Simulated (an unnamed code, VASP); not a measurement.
P: VASP beside the unnamed code

The input INCAR:

```
SYSTEM = P
  PREC = Accurate
  ENCUT = 600
  EDIFF = 1E-6
  ISMEAR = 0
  SIGMA = 0.1
  LREAL = .False.
  LASPH = .True.
  NELM = 80
  ALGO = Normal
  ISIF = 3
  LWAVE = .False.
  LCHARG = .False.
  GGA = PE
  IBRION = 2
  NSW = 90
  EDIFFG = -0.04
```

File KPOINTS:

```
regular mesh
0
Gamma
  4 4 8
  0 0 0
```

The input POSCAR:

```
P
1.0
    5.6366924400      0.0000000000      0.0000000000
    0.0000000000      5.6366924400      0.0000000000
    0.0000000000      0.0000000000      2.2339814700
P
6
Direct
    0.5000000000      0.5000000000      0.0000000000
    0.0000000000      0.0000000000      0.0000000000
    0.8631799800      0.6368200200      0.0000000000
    0.1368200200      0.3631799800      0.0000000000
    0.6368200200      0.1368200200      0.0000000000
    0.3631799800      0.8631799800      0.0000000000
```

Input for the unnamed code:

```yaml
crystal:
  lattice:
    - [5.63669244, 0.0, 0.0]
    - [0.0, 5.63669244, 0.0]
    - [0.0, 0.0, 2.23398147]
  atoms:
    - { symbol: P, position: [0.5, 0.5, 0.0] }
    - { symbol: P, position: [0.0, 0.0, 0.0] }
    - { symbol: P, position: [0.86317998, 0.63682002, 0.0] }
    - { symbol: P, position: [0.13682002, 0.36317998, 0.0] }
    - { symbol: P, position: [0.63682002, 0.13682002, 0.0] }
    - { symbol: P, position: [0.36317998, 0.86317998, 0.0] }
basis:
  ecutwfc: 420
kpoints:
  mp_grid: { grid: [4, 4, 8] }
hamiltonian:
  xc: pbe
scf:
  occupations: { method: gaussian, width: 0.1 }
  lower_state_search: "off"
output:
  forces: true
  stress: true
  eigenvalues: true
relax:
  adjacent_minimum: "off"
  f_tol: 0.04
  max_steps: 70
  cell: { stress_tol: 0.4 }
```

Alike in both runs: task relaxation of cell and atoms; functional PBE; k mesh 4 × 4 × 8; occupations gaussian, width 0.1 eV; no spin polarisation.

|  | VASP | unnamed code |
| --- | --- | --- |
| version | VASP 6.6.1 | unnamed code |
| potentials or method | VASP PAW PBE potentials, release 64 (P), cutoff 600 eV | scalar-relativistic, plane waves, PAW |
| valence electrons in the cell | 30 | 30 |

```tsv
	VASP	unnamed code	unnamed code less VASP
gap on the k mesh at the Fermi level, each at its own relaxed structure (eV)	none	none	-
relaxed volume (Å³/atom)	15.77	15.82	+0.053
relaxed cell length with the largest relative difference (Å)	6.170	6.177	+0.0072
```

A gap of «none» marks a metal or a gap that the smearing closes.

Noted on VASP's run: the volume moved by over 15 %.

Cost of the runs:

- unnamed code: 64 s of wall time on 1 thread of an AMD EPYC (Zen 3), started by `dft run input.yaml --threads 1 --pin off --max-ram 2560MiB --backend cpu --events-out ev --progress --plain --runs-dir out`.

Each run was timed once on a host shared with other jobs, which can slow it. The unnamed code's time covers its whole relaxation, of 9 steps. The unnamed code was a development build.
